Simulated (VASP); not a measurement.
ZrAl5N6, 12 atoms in the cell. The structure is hexagonal, space group P-6m2 (No. 187). Conventional cell: a = 2.915 Å, b = 2.915 Å, c = 15.553 Å, α = 90.00°, β = 90.00°, γ = 120.00°. Within 3.0 Å of Zr (site symmetry -6m2) lie 6 N at 2.23 Å and 6 Zr at 2.91 Å. Al (site symmetry 3m) has 6 N at 2.09 to 2.10 Å within 2.8 Å. Al (site symmetry -6m2) has 6 N at 2.11 Å within 2.8 Å. Within 2.8 Å of Al (site symmetry 3m) lie 6 N at 2.10 to 2.11 Å. N (site symmetry 3m) has 3 Al at 2.09 Å and 3 Zr at 2.23 Å and 1 N at 2.49 Å within 2.8 Å. Within 2.8 Å of N (site symmetry 3m) lie 6 Al at 2.10 to 2.11 Å and 2 N at 2.54 to 2.55 Å. Within 2.8 Å of N (site symmetry 3m) lie 6 Al at 2.10 to 2.11 Å and 2 N at 2.49 to 2.54 Å. 

| Item | Value |
| --- | --- |
| Program | VASP 6.6.1 |
| Task | relaxation of cell and atoms |
| Functional | PBE |
| Potentials or basis | VASP PAW PBE potentials, release 64 (Zr_sv, Al, N) |
| Cutoff | 600 eV |
| k mesh | 12 × 12 × 4 |
| Occupations | gaussian, width 0.1 eV |
| Spin | no spin polarisation |
| Dipole correction | no |
| Further INCAR settings | ALGO = Normal; EDIFF = 1e-07; IBRION = 2; EDIFFG = -0.01; NSW = 100; ISIF = 3 |

Potentials or basis: VASP PAW PBE potentials, release 64 (Zr_sv, Al, N).

Command:

```console
$ cat potpaw_PBE.64/Zr_sv/POTCAR potpaw_PBE.64/Al/POTCAR potpaw_PBE.64/N/POTCAR > POTCAR
$ mpirun -np 1 vasp_std > vasp.out
```

Hardware: 1 thread of Intel(R) Xeon(R) Platinum 8259CL CPU @ 2.50GHz (Skylake/Cascade Lake), on a shared host.

**Question.** Estimate the wall time of this run.

**Answer.** Run time: 25 min on 1 thread of Intel(R) Xeon(R) Platinum 8259CL CPU @ 2.50GHz (Skylake/Cascade Lake), with other jobs on the host, peak memory 0.44 GiB. Counts: scf iterations 82, k points 57, ion steps 10.
